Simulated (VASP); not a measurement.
# ZnSe in VASP: notebook

Aim: see how the results for ZnSe move with the level of theory and the settings. Levels: LDA, r2SCAN. Tasks: single point.

Program: VASP 6.6.1. These are calculated values, not measurements. Logs are shortened: lines on timing, memory, paths and dates and some standing lists are left out, and cuts for length are marked.

### 1 The cell of the first run

The cell holds a slab with vacuum, 2 atoms: a = 4.054 Å, b = 4.054 Å, c = 24.600 Å, α = 90.00°, β = 90.00°, γ = 120.00°.

### 2 Single point, LDA

INCAR reads:

```
PREC = Accurate ; ENCUT = 400
EDIFF = 1E-6 ; ISMEAR = 0
SIGMA = 0.01 ; LREAL = F
LASPH = T ; NELM = 120
ALGO = Normal ; ISIF = 2
LWAVE = F ; LCHARG = F
LDIPOL = T ; IDIPOL = 3
DIPOL = 0.5 0.5 0.333 ; GGA = CA
NBANDS = 16 ; GGA_COMPAT = F
NELMDL = -8
```

KPOINTS reads:

```
Automatic mesh
0
Gamma
  12 12 1
```

POSCAR reads:

```
ZnSe
1.0
    4.0542775114      0.0000000000      0.0000000000
   -2.0271387557      3.5111073188      0.0000000000
    0.0000000000      0.0000000000     24.6000000000
Zn Se
1 1
Direct
    0.3333333333      0.6666666667      0.3332776497
    0.6666666667      0.3333333333      0.3333890170
```

Potentials or basis: VASP PAW LDA potentials, release 64 (Zn, Se).

Launch:

```sh
cat potpaw_LDA.64/Zn/POTCAR potpaw_LDA.64/Se/POTCAR > POTCAR
mpirun -np 1 vasp_std > vasp.out
```

OUTCAR:

```text
PREC = Accurate
   ENCUT = 400
   EDIFF = 1E-6
   ISMEAR = 0
   LREAL = F
   LASPH = T
   NELM = 120
   ISIF = 2
   GGA = CA
   NELMDL = -8

 ion  position               nearest neighbor table
   1  0.333  0.667  0.333-   2 2.34   2 2.34   2 2.34
   2  0.667  0.333  0.333-   1 2.34   1 2.34   1 2.34

  LATTYP: Found a hexagonal cell.
 ALAT       =     4.0542775114
 C/A-ratio  =     6.0676655534

  Lattice vectors:

 A1 = (   4.0542775114,   0.0000000000,   0.0000000000)
 A2 = (  -2.0271387557,   3.5111073188,   0.0000000000)
 A3 = (   0.0000000000,   0.0000000000,  24.6000000000)

Analysis of symmetry for initial positions (statically):
=====================================================================
 Subroutine PRICEL returns:
 Original cell was already a primitive cell.

 Routine SETGRP: Setting up the symmetry group for a
 hexagonal supercell.

 Subroutine GETGRP returns: Found  6 space group operations
 (whereof  6 operations were pure point group operations)
 out of a pool of 24 trial point group operations.

The static configuration has the point symmetry C_3v.

Analysis of symmetry for dynamics (positions and initial velocities):
=====================================================================
 Subroutine PRICEL returns:
 Original cell was already a primitive cell.

 Routine SETGRP: Setting up the symmetry group for a
 hexagonal supercell.

 Subroutine GETGRP returns: Found  6 space group operations
 (whereof  6 operations were pure point group operations)
 out of a pool of 24 trial point group operations.

The dynamic configuration has the point symmetry C_3v.

 Subroutine INISYM returns: Found  6 space group operations
 (whereof  6 operations are pure point group operations),
 and found     1 'primitive' translations

----------------------------------------------------------------------------------------

                                     Primitive cell

  volume of cell :     350.1811

  direct lattice vectors                    reciprocal lattice vectors
     4.054277511  0.000000000  0.000000000     0.246653071  0.142405217  0.000000000
    -2.027138756  3.511107319  0.000000000     0.000000000  0.284810434  0.000000000
     0.000000000  0.000000000 24.600000000     0.000000000  0.000000000  0.040650407

  length of vectors
     4.054277511  4.054277511 24.600000000     0.284810434  0.284810434  0.040650407

  position of ions in fractional coordinates (direct lattice)
     0.333333333  0.666666667  0.333277650
     0.666666667  0.333333333  0.333389017

  ion indices of the primitive-cell ions
   primitive index   ion index
                 1           1
                 2           2

----------------------------------------------------------------------------------------

 KPOINTS: Automatic mesh

Automatic generation of k-mesh.
 Grid dimensions read from file:
 generate k-points for:   12   12    1

 Generating k-lattice:

  Cartesian coordinates                     Fractional coordinates (reciprocal lattice)
     0.020554423  0.011867101  0.000000000     0.083333333  0.000000000  0.000000000
     0.000000000  0.023734203  0.000000000     0.000000000  0.083333333  0.000000000
     0.000000000  0.000000000  0.040650407     0.000000000  0.000000000  1.000000000

  Length of vectors
     0.023734203  0.023734203  0.040650407

  Shift w.r.t. Gamma in fractional coordinates (k-lattice)
     0.000000000  0.000000000  0.000000000

 Subroutine IBZKPT returns following result:
 ===========================================

 Found     19 irreducible k-points:

 Following reciprocal coordinates:
            Coordinates               Weight
  0.000000  0.000000  0.000000      1.000000
  0.083333 -0.000000  0.000000      6.000000
  0.166667  0.000000  0.000000      6.000000
  0.250000  0.000000  0.000000      6.000000
  0.333333  0.000000  0.000000      6.000000
  0.416667  0.000000  0.000000      6.000000
[... 11 lines left out ...]
  0.333333  0.250000  0.000000     12.000000
  0.333333  0.333333  0.000000      2.000000
   k-points           NKPTS =     19   k-points in BZ     NKDIM =     19   number of bands    NBANDS=     16
   number of dos      NEDOS =    301   number of ions     NIONS =      2
   total plane-waves  NPLWV = 125440
   dimension x,y,z NGX =    28 NGY =   28 NGZ =  160
   dimension x,y,z NGXF=    56 NGYF=   56 NGZF=  320
   ions per type =               1   1
   NGX,Y,Z   is equivalent  to a cutoff of  11.48, 11.48, 10.81 a.u.
   NGXF,Y,Z  is equivalent  to a cutoff of  22.96, 22.96, 21.63 a.u.
 SYSTEM =  unknown system
   PREC   = accura    normal or accurate (medium, high low for compatibility)
   ISTART =      0    job   : 0-new  1-cont  2-samecut
   ICHARG =      2    charge: 1-file 2-atom 10-const
   ISPIN  =      1    spin polarized calculation?
   LNONCOLLINEAR =      F non collinear calculations
   LSORBIT =      F    spin-orbit coupling
   LASPH  =      T    aspherical Exc in radial PAW
   ENCUT  =  400.0 eV  29.40 Ry    5.42 a.u.   6.61  6.61 40.12*2*pi/ulx,y,z
   NELM   =    120;   NELMIN=  2; NELMDL= -8     # of ELM steps
   EDIFF  = 0.1E-05   stopping-criterion for ELM
   LREAL  =      F    real-space projection
   EDIFFG = 0.1E-04   stopping-criterion for IOM
   NSW    =      0    number of steps for IOM
   IBRION =     -1    ionic relax: 0-MD 1-quasi-New 2-CG
   NFREE  =      0    steps in history (QN), initial steepest desc. (CG)
   ISIF   =      2    stress and relaxation
   ISYM   =      2    0-nonsym 1-usesym 2-fastsym
   POTIM  = 0.5000    time-step for ionic-motion
   TEBEG  =    0.0;   TEEND  =   0.0 temperature during run
   PSTRESS=    0.0 pullay stress
   NELECT =      18.0000    total number of electrons
   NUPDOWN=      -1.0000    fix difference up-down
   EMIN   =  10.00;   EMAX   =-10.00  energy-range for DOS
   EFERMI =   0.00;   METHOD = LEGACY
   ISMEAR =     0;   SIGMA  =   0.01  broadening in eV -4-tet -1-fermi 0-gaus
   EFERMI_NEDOS =   21; number of points for ismear=-14 and -15
   IALGO  =     38    algorithm
   IMIX   =      4    mixing-type and parameters
     AMIX     =   0.40;   BMIX     =  1.00
     AMIX_MAG =   1.60;   BMIX_MAG =  1.00
  volume/ion in A,a.u.               =     175.09      1181.57
  Fermi-wavevector in a.u.,A,eV,Ry     =   0.608697  1.150271  5.041129  0.370513
  Thomas-Fermi vector in A             =   1.663622
   LORBIT       =      0    0 simple, 1 ext, 2 COOP (PROOUT), +10 PAW based schemes
   GGA     = CA    functional components
   LHFCALC =     F    Hartree Fock is set to
   AEXX    =    0.0000 exact exchange contribution
   IVDW    =     0    specifies the selected vdW correction
   LEPSILON=     F    determine dielectric tensor
   LRPA    =     F    only Hartree local field effects (RPA)
 non-spin polarized calculation
 Gauss-broadening in eV      SIGMA  =   0.01
  energy-cutoff  :      400.00
  volume of cell :      350.18
 maximum number of plane-waves:      6465
 NGX is ok and might be reduce to    28
   NGX = 13   NGY = 13   NGZ = 81

 dipolmoment           0.000000      0.000000     -0.000000 electrons x Angstroem

 number of electron      17.9999981 magnetization

 dipolmoment           0.000000      0.000000      0.000426 electrons x Angstroem

 Free energy of the ion-electron system (eV)
  ---------------------------------------------------
  ext. energy  EPLUGINS =         0.00000000
  ---------------------------------------------------
  free energy    TOTEN  =        -6.60300419 eV

  energy without entropy =       -6.60300419  energy(sigma->0) =       -6.60300419

 E-fermi :  -5.1684     XC(G=0):  -1.7390

 val. band max:       -5.2692130232   @ k =   0.3333   0.3333   0.0000
 cond. band min:      -3.6114173105   @ k =   0.0000   0.0000   0.0000
 fundamental gap:      1.6577957127
 Fermi energy:        -5.1683966701

 k-point     1 :       0.0000    0.0000    0.0000
  band No.  band energies     occupation
      1     -17.6425      2.00000
      2     -11.8498      2.00000
      3     -11.8498      2.00000
      4     -11.3602      2.00000
      5     -11.3602      2.00000
      6     -11.2576      2.00000
[... 8 lines left out ...]
     15       1.2471      0.00000
     16       1.4094      0.00000

 k-point     2 :       0.0833   -0.0000    0.0000
  band No.  band energies     occupation
      1     -17.6060      2.00000
      2     -11.8489      2.00000
      3     -11.8338      2.00000
      4     -11.3678      2.00000
      5     -11.3609      2.00000
      6     -11.2554      2.00000
[... 8 lines left out ...]
     15       1.4560      0.00000
     16       1.5031      0.00000

 k-point     3 :       0.1667    0.0000    0.0000
  band No.  band energies     occupation
      1     -17.5032      2.00000
      2     -11.8412      2.00000
      3     -11.7887      2.00000
      4     -11.3881      2.00000
      5     -11.3630      2.00000
      6     -11.2499      2.00000
[... 8 lines left out ...]
     15       1.5709      0.00000
     16       2.2837      0.00000

 k-point     4 :       0.2500    0.0000    0.0000
  band No.  band energies     occupation
      1     -17.3549      2.00000
      2     -11.8141      2.00000
      3     -11.7240      2.00000
      4     -11.4145      2.00000
      5     -11.3658      2.00000
      6     -11.2429      2.00000
[... 8 lines left out ...]
     15       1.8888      0.00000
     16       2.5374      0.00000

 k-point     5 :       0.3333    0.0000    0.0000
  band No.  band energies     occupation
      1     -17.1962      2.00000
      2     -11.7552      2.00000
      3     -11.6551      2.00000
      4     -11.4396      2.00000
      5     -11.3686      2.00000
      6     -11.2367      2.00000
[... 8 lines left out ...]
     15       2.8080      0.00000
     16       3.0017      0.00000

 k-point     6 :       0.4167    0.0000    0.0000
  band No.  band energies     occupation
      1     -17.0722      2.00000
      2     -11.6733      2.00000
      3     -11.6016      2.00000
      4     -11.4572      2.00000
      5     -11.3706      2.00000
      6     -11.2331      2.00000
[... 8 lines left out ...]
     15       3.4220      0.00000
     16       3.5911      0.00000

 k-point     7 :       0.5000    0.0000    0.0000
  band No.  band energies     occupation
      1     -17.0251      2.00000
      2     -11.6280      2.00000
      3     -11.5814      2.00000
      4     -11.4635      2.00000
      5     -11.3714      2.00000
      6     -11.2322      2.00000
[... 8 lines left out ...]
     15       4.0076      0.00000
     16       4.0345      0.00000

 k-point     8 :       0.0833    0.0833    0.0000
  band No.  band energies     occupation
      1     -17.5363      2.00000
      2     -11.8455      2.00000
      3     -11.8023      2.00000
      4     -11.3815      2.00000
      5     -11.3626      2.00000
      6     -11.2516      2.00000
[... 8 lines left out ...]
     15       1.5354      0.00000
     16       2.0321      0.00000

 k-point     9 :       0.1667    0.0833    0.0000
  band No.  band energies     occupation
      1     -17.4104      2.00000
      2     -11.8303      2.00000
      3     -11.7447      2.00000
      4     -11.4042      2.00000
      5     -11.3655      2.00000
      6     -11.2451      2.00000
[... 8 lines left out ...]
     15       1.7001      0.00000
     16       2.4360      0.00000
[... 77 lines left out ...]
 k-point    14 :       0.2500    0.1667    0.0000
  band No.  band energies     occupation
      1     -17.1371      2.00000
      2     -11.7570      2.00000
      3     -11.6022      2.00000
      4     -11.4428      2.00000
      5     -11.3753      2.00000
      6     -11.2201      2.00000
[... 8 lines left out ...]
     15       2.6362      0.00000
     16       3.0774      0.00000

 k-point    15 :       0.3333    0.1667    0.0000
  band No.  band energies     occupation
      1     -17.0287      2.00000
      2     -11.6957      2.00000
      3     -11.5507      2.00000
      4     -11.4557      2.00000
      5     -11.3792      2.00000
      6     -11.1904      2.00000
[... 8 lines left out ...]
     15       3.3933      0.00000
     16       3.4324      0.00000

 k-point    16 :       0.4167    0.1667    0.0000
  band No.  band energies     occupation
      1     -16.9877      2.00000
      2     -11.6633      2.00000
      3     -11.5364      2.00000
      4     -11.4603      2.00000
      5     -11.3806      2.00000
      6     -11.1695      2.00000
[... 8 lines left out ...]
     15       4.1088      0.00000
     16       4.2212      0.00000

 k-point    17 :       0.2500    0.2500    0.0000
  band No.  band energies     occupation
      1     -17.0299      2.00000
      2     -11.7104      2.00000
      3     -11.5467      2.00000
      4     -11.4527      2.00000
      5     -11.3822      2.00000
      6     -11.1786      2.00000
[... 8 lines left out ...]
     15       3.3054      0.00000
     16       3.3170      0.00000

 k-point    18 :       0.3333    0.2500    0.0000
  band No.  band energies     occupation
      1     -16.9660      2.00000
      2     -11.6677      2.00000
      3     -11.5311      2.00000
      4     -11.4577      2.00000
      5     -11.3867      2.00000
      6     -11.1267      2.00000
[... 8 lines left out ...]
     15       4.0120      0.00000
     16       4.0458      0.00000

 k-point    19 :       0.3333    0.3333    0.0000
  band No.  band energies     occupation
      1     -16.9428      2.00000
      2     -11.6528      2.00000
      3     -11.5330      2.00000
      4     -11.4578      2.00000
      5     -11.3900      2.00000
      6     -11.0928      2.00000
[... 8 lines left out ...]
     15       3.9382      0.00000
     16       4.3609      0.00000

------------------------ aborting loop because EDIFF is reached ----------------------------------------

 vacuum level on the upper side and lower side of the slab       (xc-potential included)        -0.004        -0.009

  FORCE on cell =-STRESS in cart. coord.  units (eV):
  Direction    XX          YY          ZZ          XY          YZ          ZX
  --------------------------------------------------------------------------------------
  -------------------------------------------------------------------------------------
  Total       -1.0718526     -1.0718526     -0.0684807     -0.0000000      0.0000000     -0.0000000
  in kB       -4.9040281     -4.9040281     -0.3133186     -0.0000000      0.0000000     -0.0000000
  external PRESSURE =      -3.3737916 kB  Pullay stress =       0.0000000 kB

 VOLUME and BASIS-vectors are now :
 -----------------------------------------------------------------------------
  energy-cutoff  :      400.00
  volume of cell :      350.18
      direct lattice vectors                 reciprocal lattice vectors
     4.054277511  0.000000000  0.000000000     0.246653071  0.142405217  0.000000000
    -2.027138756  3.511107319  0.000000000     0.000000000  0.284810434  0.000000000
     0.000000000  0.000000000 24.600000000     0.000000000  0.000000000  0.040650407

 POSITION                                       TOTAL-FORCE (eV/Angst)
 -----------------------------------------------------------------------------------
     -0.00000      2.34074      8.19863        -0.000000     -0.000000      0.002312
      2.02714      1.17037      8.20137         0.000000      0.000000     -0.002312
 -----------------------------------------------------------------------------------
    total drift:                               -0.000003      0.000002      0.003124

  FREE ENERGIE OF THE ION-ELECTRON SYSTEM (eV)
  ---------------------------------------------------
  free  energy   TOTEN  =        -6.6030041868 eV

  energy  without entropy=       -6.6030041868  energy(sigma->0) =       -6.60300419

 vacuum level on the upper side and lower side of the slab         0.938         0.933
```

Wall time 1.8 min (1 thread of Intel Xeon (Emerald Rapids), shared host); peak memory 0.3 GiB.

Results:

| Item | Value |
| --- | --- |
| Free energy | -6.6030 eV |
| Band gap on the k mesh | 1.66 eV (least direct gap 1.73 eV) |

Forces in eV/Å, atoms in the order of the input:
```
Zn   0.000  0.000  0.002
Se   0.000  0.000 -0.002
```

(Part 1 of 2 ends here.)
